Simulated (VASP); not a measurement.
Input of a VASP 6.6.1 run:

INCAR

```
  ALGO = Normal
  EDIFF = 1E-6
  ENCUT = 520
  GGA = PS
  ISIF = 2
  ISMEAR = 0
  LASPH = T
  LCHARG = T
  LELF = T
  LREAL = F
  LVHAR = T
  LWAVE = F
  NBANDS = 13
  NELM = 100
  PREC = Accurate
  SIGMA = 0.15
```

The input KPOINTS:

```
k-points
0
Gamma
  18 18 18
```

Contents of POSCAR:

```
Mo
1.0
    2.7355103972      0.0000000000      0.0000000000
   -1.3677551986      2.3690214963      0.0000000000
    0.0000000000      0.0000000000      2.6829397350
Mo
1
Direct
    0.0000000000      0.0000000000      0.5000000000
```

Potentials or basis: VASP PAW PBE potentials, release 64 (Mo_sv).

Launch:

```console
$ cat potpaw_PBE.64/Mo_sv/POTCAR > POTCAR
$ mpirun -np 1 vasp_std > vasp.out
```

**Question.** Estimate the band gap on the k mesh.

**Answer.** Zero (bands 7 and 8 overlap by 1.61 eV).

**Question.** Estimate the pressure.

**Answer.** -11.7 GPa.

Stress tensor (GPa, compression positive):
```
 -5.21   0.00   0.00
  0.00  -5.21   0.00
  0.00   0.00 -24.82
```

Caveat: the cell differs from its parent crystal (strain +0.000 along x and y, +0.050 along z); the stress differs along the axes, from -25 to -5 GPa; the PAW data sets were made with another functional, which shifts forces and pressure a little.

The PBEsol single point behind this took 28 s (wall time) on one MPI rank of Intel Xeon Platinum 8559C (Emerald Rapids). The host was shared with other jobs.
